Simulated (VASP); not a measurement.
# Cs2Ga (I4/mmm) in VASP: relaxation of cell and atoms with PBE

Aim: the relaxation of cell and atoms of Cs2Ga with PBE.

Program: VASP 6.6.1. These are calculated values, not measurements. Logs are shortened: lines on timing, memory, paths and dates and some standing lists are left out, and cuts for length are marked.

**1. The cell of the first run**

Symmetry: I4/mmm, No. 139, tetragonal system. The conventional cell has a = 4.646 Å, b = 4.646 Å, c = 17.194 Å, α = 90.00°, β = 90.00°, γ = 90.00°. Cs (site symmetry 4mm) has 4 Ga at 3.94 Å and 9 Cs at 4.34 to 5.37 Å within 5.4 Å. Within 5.2 Å of Ga (site symmetry 4/mmm) lie 8 Cs at 3.94 Å and 4 Ga at 4.65 Å.

**2. Relaxation of cell and atoms, PBE**

INCAR reads:

```
ALGO = Normal
EDIFF = 1E-7
EDIFFG = -0.01
ENCUT = 500
GGA = PE
GGA_COMPAT = False
IBRION = 2
ISIF = 3
ISMEAR = 0
LASPH = True
LCHARG = False
LREAL = False
LWAVE = False
NELM = 120
NELMIN = 4
NSW = 100
PREC = Accurate
SIGMA = 0.1
```

KPOINTS reads:

```
k-points
0
Gamma
  14 14 14
```

POSCAR reads:

```
Cs2Ga
1.0
   -2.3229666955      2.3229666955      8.5969735176
    2.3229666955     -2.3229666955      8.5969735176
    2.3229666955      2.3229666955     -8.5969735176
Cs Ga
2 1
Direct
    0.3737012250      0.3737012250      0.0000000000
    0.6262987750      0.6262987750      0.0000000000
    0.0000000000      0.0000000000      0.0000000000
```

Potentials or basis: VASP PAW PBE potentials, release 64 (Cs_sv, Ga_d).

Command:

```console
> cat potpaw_PBE.64/Cs_sv/POTCAR potpaw_PBE.64/Ga_d/POTCAR > POTCAR
> mpirun -np 1 vasp_std > vasp.out
```

OUTCAR:

```text
EDIFF = 1E-7
   EDIFFG = -0.01
   ENCUT = 500
   GGA = PE
   IBRION = 2
   ISIF = 3
   ISMEAR = 0
   LASPH = True
   LREAL = False
   NELM = 120
   NELMIN = 4
   NSW = 100
   PREC = Accurate

 ion  position               nearest neighbor table
   1  0.374  0.374  0.000-
   2  0.626  0.626  0.000-
   3  0.000  0.000  0.000-

  LATTYP: Found a body centered tetragonal cell.
 ALAT       =     4.6459333910
 C/A-ratio  =     3.7008595665

  Lattice vectors:

 A1 = (  -2.3229666955,   2.3229666955,   8.5969735176)
 A2 = (   2.3229666955,  -2.3229666955,   8.5969735176)
 A3 = (   2.3229666955,   2.3229666955,  -8.5969735176)

Analysis of symmetry for initial positions (statically):
=====================================================================
 Subroutine PRICEL returns:
 Original cell was already a primitive cell.

 Routine SETGRP: Setting up the symmetry group for a
 body centered tetragonal supercell.

 Subroutine GETGRP returns: Found 16 space group operations
 (whereof 16 operations were pure point group operations)
 out of a pool of 16 trial point group operations.

The static configuration has the point symmetry D_4h.

Analysis of symmetry for dynamics (positions and initial velocities):
=====================================================================
 Subroutine PRICEL returns:
 Original cell was already a primitive cell.

 Routine SETGRP: Setting up the symmetry group for a
 body centered tetragonal supercell.

 Subroutine GETGRP returns: Found 16 space group operations
 (whereof 16 operations were pure point group operations)
 out of a pool of 16 trial point group operations.

The dynamic configuration has the point symmetry D_4h.

 Subroutine INISYM returns: Found 16 space group operations
 (whereof 16 operations are pure point group operations),
 and found     1 'primitive' translations

----------------------------------------------------------------------------------------

                                     Primitive cell

  volume of cell :     185.5631

  direct lattice vectors                    reciprocal lattice vectors
    -2.322966695  2.322966695  8.596973518     0.000000000  0.215242001  0.058160002
     2.322966695 -2.322966695  8.596973518     0.215242001  0.000000000  0.058160002
     2.322966695  2.322966695 -8.596973518     0.215242001  0.215242001  0.000000000

  length of vectors
     9.203276710  9.203276710  9.203276710     0.222961218  0.222961218  0.304398157

  position of ions in fractional coordinates (direct lattice)
     0.373701225  0.373701225  0.000000000
     0.626298775  0.626298775  0.000000000
     0.000000000  0.000000000  0.000000000

  ion indices of the primitive-cell ions
   primitive index   ion index
                 1           1
                 2           2
                 3           3

----------------------------------------------------------------------------------------

 KPOINTS: k-points

Automatic generation of k-mesh.
 Grid dimensions read from file:
 generate k-points for:   14   14   14

 Generating k-lattice:

  Cartesian coordinates                     Fractional coordinates (reciprocal lattice)
     0.000000000  0.015374429  0.004154286     0.071428571  0.000000000 -0.000000000
     0.015374429  0.000000000  0.004154286     0.000000000  0.071428571 -0.000000000
     0.015374429  0.015374429  0.000000000     0.000000000  0.000000000  0.071428571

  Length of vectors
     0.015925801  0.015925801  0.021742726

  Shift w.r.t. Gamma in fractional coordinates (k-lattice)
     0.000000000  0.000000000  0.000000000

 Subroutine IBZKPT returns following result:
 ===========================================

 Found    244 irreducible k-points:

 Following reciprocal coordinates:
            Coordinates               Weight
  0.000000  0.000000  0.000000      1.000000
  0.071429  0.000000 -0.000000      8.000000
  0.142857  0.000000 -0.000000      8.000000
  0.214286  0.000000  0.000000      8.000000
  0.285714 -0.000000  0.000000      8.000000
  0.357143  0.000000  0.000000      8.000000
[... 16 lines left out ...]
  0.214286  0.142857 -0.000000     16.000000
  0.285714  0.142857  0.000000     16.000000
 [... further k-points ...]
   k-points           NKPTS =    244   k-points in BZ     NKDIM =    244   number of bands    NBANDS=     19
   number of dos      NEDOS =    301   number of ions     NIONS =      3
   total plane-waves  NPLWV = 343000
   dimension x,y,z NGX =    70 NGY =   70 NGZ =   70
   dimension x,y,z NGXF=   140 NGYF=  140 NGZF=  140
   ions per type =               2   1
   NGX,Y,Z   is equivalent  to a cutoff of  12.64, 12.64, 12.64 a.u.
   NGXF,Y,Z  is equivalent  to a cutoff of  25.29, 25.29, 25.29 a.u.
 SYSTEM =  unknown system
   PREC   = accura    normal or accurate (medium, high low for compatibility)
   ISTART =      0    job   : 0-new  1-cont  2-samecut
   ICHARG =      2    charge: 1-file 2-atom 10-const
   ISPIN  =      1    spin polarized calculation?
   LNONCOLLINEAR =      F non collinear calculations
   LSORBIT =      F    spin-orbit coupling
   LASPH  =      T    aspherical Exc in radial PAW
   ENCUT  =  500.0 eV  36.75 Ry    6.06 a.u.  16.78 16.78 16.78*2*pi/ulx,y,z
   NELM   =    120;   NELMIN=  4; NELMDL= -5     # of ELM steps
   EDIFF  = 0.1E-06   stopping-criterion for ELM
   LREAL  =      F    real-space projection
   EDIFFG = -.1E-01   stopping-criterion for IOM
   NSW    =    100    number of steps for IOM
   IBRION =      2    ionic relax: 0-MD 1-quasi-New 2-CG
   NFREE  =      1    steps in history (QN), initial steepest desc. (CG)
   ISIF   =      3    stress and relaxation
   ISYM   =      2    0-nonsym 1-usesym 2-fastsym
   POTIM  = 0.5000    time-step for ionic-motion
   TEBEG  =    0.0;   TEEND  =   0.0 temperature during run
   PSTRESS=    0.0 pullay stress
   NELECT =      31.0000    total number of electrons
   NUPDOWN=      -1.0000    fix difference up-down
   EMIN   =  10.00;   EMAX   =-10.00  energy-range for DOS
   EFERMI =   0.00;   METHOD = LEGACY
   ISMEAR =     0;   SIGMA  =   0.10  broadening in eV -4-tet -1-fermi 0-gaus
   EFERMI_NEDOS =   21; number of points for ismear=-14 and -15
   IALGO  =     38    algorithm
   IMIX   =      4    mixing-type and parameters
     AMIX     =   0.40;   BMIX     =  1.00
     AMIX_MAG =   1.60;   BMIX_MAG =  1.00
  volume/ion in A,a.u.               =      61.85       417.41
  Fermi-wavevector in a.u.,A,eV,Ry     =   0.901637  1.703846 11.060837  0.812949
  Thomas-Fermi vector in A             =   2.024742
   LORBIT       =      0    0 simple, 1 ext, 2 COOP (PROOUT), +10 PAW based schemes
   GGA     = PE    functional components
   LHFCALC =     F    Hartree Fock is set to
   AEXX    =    0.0000 exact exchange contribution
   IVDW    =     0    specifies the selected vdW correction
   LEPSILON=     F    determine dielectric tensor
   LRPA    =     F    only Hartree local field effects (RPA)
 conjugate gradient relaxation of ions
 non-spin polarized calculation
 Gauss-broadening in eV      SIGMA  =   0.10
  energy-cutoff  :      500.00
  volume of cell :      185.56
 maximum number of plane-waves:      4746
 NGX is ok and might be reduce to    70

--------------------------------------- Ionic step        1  -------------------------------------------

 number of electron      30.9999997 magnetization

 Free energy of the ion-electron system (eV)
  ---------------------------------------------------
  ext. energy  EPLUGINS =         0.00000000
  ---------------------------------------------------
  free energy    TOTEN  =        -4.01704337 eV

  energy without entropy =       -3.99398532  energy(sigma->0) =       -4.00551434

------------------------ aborting loop because EDIFF is reached ----------------------------------------

  FORCE on cell =-STRESS in cart. coord.  units (eV):
  Direction    XX          YY          ZZ          XY          YZ          ZX
  --------------------------------------------------------------------------------------
  -------------------------------------------------------------------------------------
  Total       -0.1676486     -0.1676486      0.0970170      0.0000000     -0.0000000      0.0000000
  in kB       -1.4475013     -1.4475013      0.8376585      0.0000000     -0.0000000      0.0000000
  external PRESSURE =      -0.6857814 kB  Pullay stress =       0.0000000 kB
[... 92 lines left out ...]
  FREE ENERGIE OF THE ION-ELECTRON SYSTEM (eV)
  ---------------------------------------------------
  free  energy   TOTEN  =        -4.0200445630 eV

  energy  without entropy=       -3.9974940019  energy(sigma->0) =       -4.00876928

[... ionic steps 4 to 9 ...]

--------------------------------------- Ionic step       10  -------------------------------------------

 number of electron      31.0000002 magnetization

------------------------ aborting loop because EDIFF is reached ----------------------------------------

  FORCE on cell =-STRESS in cart. coord.  units (eV):
  Direction    XX          YY          ZZ          XY          YZ          ZX
  --------------------------------------------------------------------------------------
  -------------------------------------------------------------------------------------
  Total       -0.0015797     -0.0015797      0.0006766      0.0000000      0.0000000      0.0000000
  in kB       -0.0138501     -0.0138501      0.0059318      0.0000000      0.0000000      0.0000000
  external PRESSURE =      -0.0072561 kB  Pullay stress =       0.0000000 kB
[... 59 lines left out ...]
  energy  without entropy=       -3.9999116582  energy(sigma->0) =       -4.01083414

--------------------------------------- Ionic step       12  -------------------------------------------

 number of electron      31.0000006 magnetization

 Free energy of the ion-electron system (eV)
  ---------------------------------------------------
  ext. energy  EPLUGINS =         0.00000000
  ---------------------------------------------------
  free energy    TOTEN  =        -4.02214438 eV

  energy without entropy =       -4.00030673  energy(sigma->0) =       -4.01122556

 E-fermi :   1.3363     XC(G=0):  -6.8134

 val. band max:        1.3310629242   @ k =   0.2857   0.1429   0.0000
 cond. band min:       1.3392993278   @ k =  -0.4286   0.4286   0.1429
 fundamental gap:      0.0082364036
 Fermi energy:         1.3363028468

 k-point     1 :       0.0000    0.0000    0.0000
  band No.  band energies     occupation
      1     -21.7535      2.00000
      2     -21.7340      2.00000
      3     -13.6143      2.00000
      4     -13.6143      2.00000
      5     -13.6138      2.00000
      6     -13.6055      2.00000
[... 11 lines left out ...]
     18       3.0233      0.00000
     19       3.3011      0.00000
[... 489 lines left out ...]
      3     -13.6152      2.00000
      4     -13.6143      2.00000
      5     -13.6126      2.00000
      6     -13.6071      2.00000
[... 11 lines left out ...]
     18       2.3621      0.00000
     19       3.4728      0.00000

 [... further k-points ...]
[... 5 lines left out ...]
  --------------------------------------------------------------------------------------
  -------------------------------------------------------------------------------------
  Total        0.0057832      0.0057832      0.0018790      0.0000000     -0.0000000      0.0000000
  in kB        0.0502636      0.0502636      0.0163308      0.0000000     -0.0000000      0.0000000
  external PRESSURE =       0.0389527 kB  Pullay stress =       0.0000000 kB
[... 18 lines left out ...]
  FREE ENERGIE OF THE ION-ELECTRON SYSTEM (eV)
  ---------------------------------------------------
  free  energy   TOTEN  =        -4.0221443841 eV

  energy  without entropy=       -4.0003067291  energy(sigma->0) =       -4.01122556

 reached required accuracy - stopping structural energy minimisation
```

Run time: 3 h. Hardware: 1 thread of AMD EPYC 9R45 (Zen 5), shared host; peak memory 1.3 GiB.

What came out:

```yaml
Free_energy: -4.0221 eV
Relaxed_volume: 61.45 Å³/atom
Relaxed_cell: a = 9.464 Å, b = 9.464 Å, c = 9.464 Å, α = 152.17°, β = 152.17°, γ = 39.76°
Space_group_after_relaxing_to_0.1_Å: I4/mmm (No. 139)
Energy_gained_by_relaxing: 1.7 meV/atom
Ionic_steps: 12
Pressure_after_relaxing: 0.0 GPa
Largest_force_after_relaxing: 0.004 eV/Å
Band_gap_on_the_k_mesh: zero (an odd number of electrons rules out a gap without spin polarisation)
```

Forces in eV/Å, atoms in the order of the input:
```
Cs   0.000  0.000  0.004
Cs   0.000  0.000 -0.004
Ga   0.000  0.000  0.000
```

Step by step:
```tsv
step	energy change (eV)	largest force (eV/Å)	pressure (GPa)	volume (Å³)
1	0.0000	0.0057	-0.07	185.56
2	-0.0010	0.0046	-0.05	184.85
3	-0.0030	0.0009	0.00	182.72
4	-0.0027	0.0059	0.11	178.43
5	-0.0036	0.0027	0.05	180.73
6	-0.0040	0.0121	0.03	181.49
7	-0.0041	0.0318	-0.02	183.32
8	-0.0042	0.0249	-0.01	182.68
9	-0.0042	0.0238	0.00	182.56
10	-0.0044	0.0219	0.00	182.74
11	-0.0047	0.0158	0.00	183.28
12	-0.0051	0.0041	0.00	184.34
```

Final structure:
```
Cs Ga
1.0
    -2.27558    2.27558    8.89982
     2.27558   -2.27558    8.89982
     2.27558    2.27558   -8.89982
Cs Ga
2 1
Cartesian
  0.0000 0.0000 6.6827
  2.2756 2.2756 2.2171
  0.0000 0.0000 0.0000
```

Caveat: spin-orbit coupling is left out, which moves the levels of the heavy elements.
